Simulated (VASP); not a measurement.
# ThB (Cmcm) in VASP: a series of runs, part 3 of 3

VASP 6.6.1.

## 4. Single point, LDA

This run uses another cell than the first one, of 21.13 Å³/atom.

Input file INCAR:

```
PREC     = Accurate       # precision mode
ENCUT    = 520            # plane-wave cutoff, eV
EDIFF    = 1E-6           # SCF threshold, eV
ISMEAR   = 0              # smearing method
SIGMA    = 0.05           # smearing width, eV
LREAL    = F              # projectors in reciprocal space
LASPH    = T              # aspherical terms in the spheres
NELM     = 100            # most SCF steps
ALGO     = Normal         # electronic algorithm
ISIF     = 2              # what is computed and relaxed
LWAVE    = F              # write WAVECAR
LCHARG   = T              # write CHGCAR
GGA      = CA             # functional
LELF     = T              # ELF
LVHAR    = T            
NBANDS   = 23             # bands
```

Input file KPOINTS:

```
regular mesh
0
Gamma
  6 6 6
```

Input file POSCAR:

```
ThB
1.0
    2.0095697609     -5.3103599552      0.0000000000
    2.0095697609      5.3103599552      0.0000000000
    0.0000000000      0.0000000000      3.9603004637
Th B
2 2
Direct
    0.8547500000      0.1452500000      0.2500000000
    0.1452500000      0.8547500000      0.7500000000
    0.5640000000      0.4360000000      0.2500000000
    0.4360000000      0.5640000000      0.7500000000
```

Potentials or basis: VASP PAW LDA potentials, release 64 (Th, B).

On the command line:

```console
$ cat potpaw_LDA.64/Th/POTCAR potpaw_LDA.64/B/POTCAR > POTCAR
$ mpirun -np 1 vasp_std > vasp.out
```

OUTCAR:

```text
PREC = Accurate
   ENCUT = 520
   EDIFF = 1E-6
   ISMEAR = 0
   LREAL = F
   LASPH = T
   NELM = 100
   ISIF = 2
   GGA = CA

 ion  position               nearest neighbor table
   1  0.855  0.145  0.250-   4 2.95   4 2.95   4 2.95   4 2.95   2 3.59   2 3.59   2 3.59   2 3.59
                             2 3.67   2 3.67
   2  0.145  0.855  0.750-   3 2.95   3 2.95   3 2.95   3 2.95   1 3.59   1 3.59   1 3.59   1 3.59
                             1 3.67   1 3.67
   3  0.564  0.436  0.250-   2 2.95   2 2.95   2 2.95   2 2.95
   4  0.436  0.564  0.750-   1 2.95   1 2.95   1 2.95   1 2.95

  LATTYP: Found a base centered orthorhombic cell.
 ALAT       =     4.0191395218
 B/A-ratio  =     2.6425357599
 C/A-ratio  =     0.9853602848

  Lattice vectors:

 A1 = (   2.0095697609,  -5.3103599552,   0.0000000000)
 A2 = (   2.0095697609,   5.3103599552,   0.0000000000)
 A3 = (   0.0000000000,   0.0000000000,   3.9603004637)

Analysis of symmetry for initial positions (statically):
=====================================================================
 Subroutine PRICEL returns:
 Original cell was already a primitive cell.

 Routine SETGRP: Setting up the symmetry group for a
 base centered orthorhombic supercell.

 Subroutine GETGRP returns: Found  8 space group operations
 (whereof  4 operations were pure point group operations)
 out of a pool of  8 trial point group operations.

The static configuration has the point symmetry C_2h.
 The point group associated with its full space group is D_2h.

Analysis of symmetry for dynamics (positions and initial velocities):
=====================================================================
 Subroutine PRICEL returns:
 Original cell was already a primitive cell.

 Routine SETGRP: Setting up the symmetry group for a
 base centered orthorhombic supercell.

 Subroutine GETGRP returns: Found  8 space group operations
 (whereof  4 operations were pure point group operations)
 out of a pool of  8 trial point group operations.

[... 118 lines left out ...]
   EMIN   =  10.00;   EMAX   =-10.00  energy-range for DOS
   EFERMI =   0.00;   METHOD = LEGACY
   ISMEAR =     0;   SIGMA  =   0.05  broadening in eV -4-tet -1-fermi 0-gaus
   EFERMI_NEDOS =   21; number of points for ismear=-14 and -15
   IALGO  =     38    algorithm
   IMIX   =      4    mixing-type and parameters
     AMIX     =   0.40;   BMIX     =  1.00
     AMIX_MAG =   1.60;   BMIX_MAG =  1.00
  volume/ion in A,a.u.               =      21.13       142.60
  Fermi-wavevector in a.u.,A,eV,Ry     =   1.159098  2.190378 18.279541  1.343508
  Thomas-Fermi vector in A             =   2.295694
   LORBIT       =      0    0 simple, 1 ext, 2 COOP (PROOUT), +10 PAW based schemes
   GGA     = CA    functional components
   LHFCALC =     F    Hartree Fock is set to
   AEXX    =    0.0000 exact exchange contribution
   IVDW    =     0    specifies the selected vdW correction
   LEPSILON=     F    determine dielectric tensor
   LRPA    =     F    only Hartree local field effects (RPA)
 non-spin polarized calculation
 Gauss-broadening in eV      SIGMA  =   0.05
  energy-cutoff  :      520.00
  volume of cell :       84.53
 maximum number of plane-waves:      2304
   NGX = 21   NGY = 21   NGZ = 15

 number of electron      29.9999998 magnetization

 Free energy of the ion-electron system (eV)
  ---------------------------------------------------
  ext. energy  EPLUGINS =         0.00000000
  ---------------------------------------------------
  free energy    TOTEN  =       -30.51920788 eV

  energy without entropy =      -30.51566146  energy(sigma->0) =      -30.51743467

 E-fermi :   6.4756     XC(G=0): -10.9983

 val. band max:        6.4738709755   @ k =   0.0000   0.0000   0.1667
 cond. band min:       6.5164581292   @ k =   0.3333   0.1667   0.3333
 fundamental gap:      0.0425871537
 Fermi energy:         6.4756046586

 k-point     1 :       0.0000    0.0000    0.0000
  band No.  band energies     occupation
      1     -32.8408      2.00000
      2     -32.6405      2.00000
      3     -11.5451      2.00000
      4     -10.8468      2.00000
      5     -10.7661      2.00000
      6     -10.3383      2.00000
[... 613 lines left out ...]
     22       8.2943      0.00000
     23       9.0160      0.00000

 [... further k-points ...]
[... 5 lines left out ...]
  --------------------------------------------------------------------------------------
  -------------------------------------------------------------------------------------
  Total       -7.2808870     -7.0929389    -11.6408094      0.0000000      0.0000000      0.0000000
  in kB     -138.0097262   -134.4471561   -220.6523622      0.0000000      0.0000000      0.0000000
  external PRESSURE =    -164.3697481 kB  Pullay stress =       0.0000000 kB

 VOLUME and BASIS-vectors are now :
 -----------------------------------------------------------------------------
  energy-cutoff  :      520.00
  volume of cell :       84.53
      direct lattice vectors                 reciprocal lattice vectors
     2.009569761 -5.310359955  0.000000000     0.248809476 -0.094155576  0.000000000
     2.009569761  5.310359955  0.000000000     0.248809476  0.094155576  0.000000000
     0.000000000  0.000000000  3.960300464     0.000000000  0.000000000  0.252506094

 POSITION                                       TOTAL-FORCE (eV/Angst)
 -----------------------------------------------------------------------------------
      2.00957     -3.76770      0.99008         0.000000     -1.090681     -0.000000
      2.00957      3.76770      2.97023         0.000000      1.090681      0.000000
      2.00957     -0.67973      0.99008         0.000000      0.482491      0.000000
      2.00957      0.67973      2.97023         0.000000     -0.482491      0.000000
 -----------------------------------------------------------------------------------
    total drift:                               -0.000000     -0.000000      0.000000

  FREE ENERGIE OF THE ION-ELECTRON SYSTEM (eV)
  ---------------------------------------------------
  free  energy   TOTEN  =       -30.5192078751 eV

  energy  without entropy=      -30.5156614560  energy(sigma->0) =      -30.51743467
```

OSZICAR:

```text
N       E                     dE             d eps       ncg     rms          rms(c)
DAV:   1     0.268101616130E+03    0.26810E+03   -0.12459E+04  2392   0.120E+03
DAV:   2    -0.845828479698E+00   -0.26895E+03   -0.26178E+03  3136   0.297E+02
DAV:   3    -0.323118079739E+02   -0.31466E+02   -0.30736E+02  3744   0.102E+02
DAV:   4    -0.344200793112E+02   -0.21083E+01   -0.20845E+01  4147   0.213E+01
DAV:   5    -0.344734938036E+02   -0.53414E-01   -0.53384E-01  3527   0.340E+00    0.358E+01
DAV:   6    -0.307245554231E+02    0.37489E+01   -0.17381E+01  3052   0.156E+01    0.278E+01
DAV:   7    -0.305257905027E+02    0.19876E+00   -0.35153E+00  4133   0.939E+00    0.195E+01
DAV:   8    -0.305622816902E+02   -0.36491E-01   -0.60834E-01  3554   0.374E+00    0.218E+00
DAV:   9    -0.305208657767E+02    0.41416E-01   -0.16778E-01  3131   0.215E+00    0.281E+00
DAV:  10    -0.305195036699E+02    0.13621E-02   -0.24094E-02  3500   0.896E-01    0.595E-01
DAV:  11    -0.305193255616E+02    0.17811E-03   -0.30482E-03  3542   0.287E-01    0.726E-01
DAV:  12    -0.305192077300E+02    0.11783E-03   -0.10838E-03  4194   0.182E-01    0.197E-01
DAV:  13    -0.305192081881E+02   -0.45804E-06   -0.68177E-05  3610   0.475E-02    0.115E-02
DAV:  14    -0.305192078751E+02    0.31295E-06   -0.21195E-06  2857   0.944E-03
   1 F= -.30519208E+02 E0= -.30517435E+02  d E =-.354642E-02
```

stdout:

```text
POSCAR found type information on POSCAR ThB
 POSCAR found :  2 types and       4 ions
 scaLAPACK will be used
 LDA part: xc-table for (Slater(with rela. corr.)+CA(PZ))
 , standard interpolation
 POSCAR, INCAR and KPOINTS ok, starting setup
 FFT: planning ... GRIDC
 FFT: planning ... GRID_SOFT
 FFT: planning ... GRID
 WAVECAR not read
 entering main loop
```

Wall time 72 s (1 thread of AMD EPYC 9R45 (Zen 5), shared host); peak memory 0.22 GiB.

What came out:

```yaml
Free_energy: -30.5192 eV
Pressure: -16.4 GPa
Largest_force: 1.091 eV/Å
Band_gap_on_the_k_mesh: zero (bands 15 and 16 overlap by 1.31 eV)
```

Forces on the atoms (eV/Å):
```
Th   0.000 -1.091  0.000
Th   0.000  1.091  0.000
B    0.000  0.482  0.000
B    0.000 -0.482  0.000
```

Stress tensor (GPa, compression positive):
```
-13.80   0.00   0.00
  0.00 -13.44   0.00
  0.00   0.00 -22.07
```

Caveat: the stress differs along the axes, from -22 to -13 GPa; spin-orbit coupling is left out, which moves the levels of the heavy elements; forces of over 1 eV/Å act on the atoms, so gaps and moduli don't describe the material at rest.

## 5. Single point, LDA (19.20 Å³/atom)

Input file INCAR:

```
SYSTEM = ThB
PREC     = Accurate       ! precision mode
ENCUT    = 520            ! plane-wave cutoff, eV
EDIFF    = 1E-7           ! SCF threshold, eV
ISMEAR   = 0              ! smearing method
SIGMA    = 0.05           ! smearing width, eV
LREAL    = .FALSE.        ! projectors in reciprocal space
LASPH    = .TRUE.         ! aspherical terms in the spheres
NELM     = 100            ! most SCF steps
ALGO     = Normal         ! electronic algorithm
ISIF     = 2              ! what is computed and relaxed
LWAVE    = .FALSE.        ! write WAVECAR
LCHARG   = .FALSE.        ! write CHGCAR
GGA      = CA             ! functional
NBANDS   = 23             ! bands
```

Input file KPOINTS:

```
Automatic mesh
0
G
  10 10 10
  0 0 0
```

Input file POSCAR:

```
ThB
1.0
    1.8237194170     -6.5801400346      0.0000000000
    1.8237194170      6.5801400346      0.0000000000
    0.0000000000      0.0000000000      3.1997194226
Th B
2 2
Direct
    0.8756215442      0.1243784558      0.2500000000
    0.1243784558      0.8756215442      0.7500000000
    0.5260066413      0.4739933587      0.2500000000
    0.4739933587      0.5260066413      0.7500000000
```

On the command line:

```console
$ cat potpaw_LDA.64/Th/POTCAR potpaw_LDA.64/B/POTCAR > POTCAR
$ mpirun -np 1 vasp_std > vasp.out
```

It took 6.1 min on 1 thread of AMD EPYC 9R45 (Zen 5), shared host; peak memory 0.44 GiB.

The run converged. Its results:

```yaml
Free_energy: -32.4500 eV
Pressure: 0.1 GPa
Largest_force: 0.025 eV/Å
Band_gap_on_the_k_mesh: zero (bands 15 and 16 overlap by 1.96 eV)
```

Forces in eV/Å, atoms in the order of the input:
```
Th   0.000  0.025  0.000
Th   0.000 -0.025  0.000
B    0.000 -0.003  0.000
B    0.000  0.003  0.000
```

Levels at points of the mesh, in eV from the Fermi level:
```
           k point  band 12  band 13  band 14  band 15  band 16  band 17  band 18  band 19
(0.00, 0.00, 0.00)    -2.72    -2.31    -1.88    -0.86    -0.21     0.79     0.85     1.52
(0.50, 0.00, 0.00)    -2.24    -2.01    -0.34    -0.33     0.09     0.55     1.44     1.51
(0.50, 0.50, 0.00)    -2.78    -2.07    -1.71    -1.44    -0.34     1.11     1.46     1.62
(0.00, 0.00, 0.50)    -2.35    -1.62    -1.62    -0.32    -0.32     0.94     0.94     1.57
(0.50, 0.00, 0.50)    -3.38    -2.50    -2.50     0.41     0.41     1.41     1.41     2.42
(0.50, 0.50, 0.50)    -1.96    -1.56    -1.56    -1.00    -1.00     0.61     0.61     1.92
```

Caveat: spin-orbit coupling is left out, which moves the levels of the heavy elements.

## 6. Summary

| cell | k mesh | gap on the mesh (eV) | pressure (GPa) | largest force (eV/Å) |
| --- | --- | --- | --- | --- |
| a = 6.818, b = 6.818, c = 3.199 Å, angles 90.0, 90.0, 149.0°, 4 atoms, atomic positions A | 10 × 10 × 10 | none | 0.2 | 0.02 |
| a = 6.845, b = 6.845, c = 3.203 Å, angles 90.0, 90.0, 149.1°, 4 atoms, atomic positions B | 10 × 10 × 10 | none | -0.2 | 0.02 |
| a = 5.678, b = 5.678, c = 3.960 Å, angles 90.0, 90.0, 138.5°, 4 atoms, atomic positions C | 6 × 6 × 6 | none | -16.4 | 1.09 |
| a = 6.828, b = 6.828, c = 3.200 Å, angles 90.0, 90.0, 149.0°, 4 atoms, atomic positions D | 10 × 10 × 10 | none | 0.1 | 0.02 |

Alike in all rows: task single point; level LDA; potentials or basis VASP PAW LDA potentials, release 64 (Th, B); no spin polarisation; cutoff (eV) 520; smearing gaussian 0.05 eV.

Caveats: spin-orbit coupling is left out, which moves the levels of the heavy elements; the stress differs along the axes, from -22 to -13 GPa (at least some runs); forces of over 1 eV/Å act on the atoms, so gaps and moduli don't describe the material at rest (at least some runs).

Total energies depend on the potentials used, so only differences within one code and one set of settings carry meaning.

The gap in the log of VASP goes by the Fermi energy; the results here count the filled bands.